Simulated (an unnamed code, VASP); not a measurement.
Two plane-wave programs on KAl2

```xyz
6
Lattice="6.3757 0.0000 0.0000 0.0000 6.3757 0.0000 0.0000 0.0000 6.5498" Properties=species:S:1:pos:R:3 pbc="T T T"
K     0.0000    0.0000    0.0000
K     3.1879    3.1879    3.2749
Al    2.2784    2.2784    0.0000
Al    0.9095    5.4662    3.2749
Al    4.0974    4.0974    0.0000
Al    5.4662    0.9095    3.2749
```

Alike in both runs: functional PBE; k mesh 6 × 6 × 6; occupations gaussian, width 0.1 eV; no spin polarisation.

The unnamed code relaxed the structure, and its values are those at the end. VASP's run is a single point on that final structure, the one shown.

|  | VASP | unnamed code |
| --- | --- | --- |
| version | VASP 6.6.1 | unnamed code |
| potentials or method | VASP PAW PBE potentials, release 64 (K_sv, Al) | scalar-relativistic, plane waves, PAW |
| plane-wave cutoff (eV) | 520 | 420 |
| valence electrons in the cell | 30 | 30 |

|  | VASP | unnamed code | unnamed code less VASP |
| --- | --- | --- | --- |
| gap on the k mesh at the Fermi level (eV) | none | none | - |
| pressure (GPa) | 0.0 | 0.0 | 0.00 |

A gap of «none» marks a metal or a gap that the smearing closes. With one functional, cell and mesh, what is left measures potentials, basis and numerics.

Cost of the runs:

|  | unnamed code | VASP |
| --- | --- | --- |
| wall time | 53 s | not given |
| run on | 1 thread | 1 core |
| processor | Arm Neoverse V1 | Intel Xeon Platinum 8488C (Sapphire Rapids) |
| launch command | `dft run input.yaml --threads 1 --pin off --max-ram 2560MiB --backend cpu --events-out ev --progress --plain --runs-dir out` | `mpirun -np 1 vasp_std > vasp.out` |

Each time is that of a single run on a shared host, so it is rough. The unnamed code's time covers its whole relaxation, of 4 steps. The unnamed code was a development build. These times show the scale of the cost.
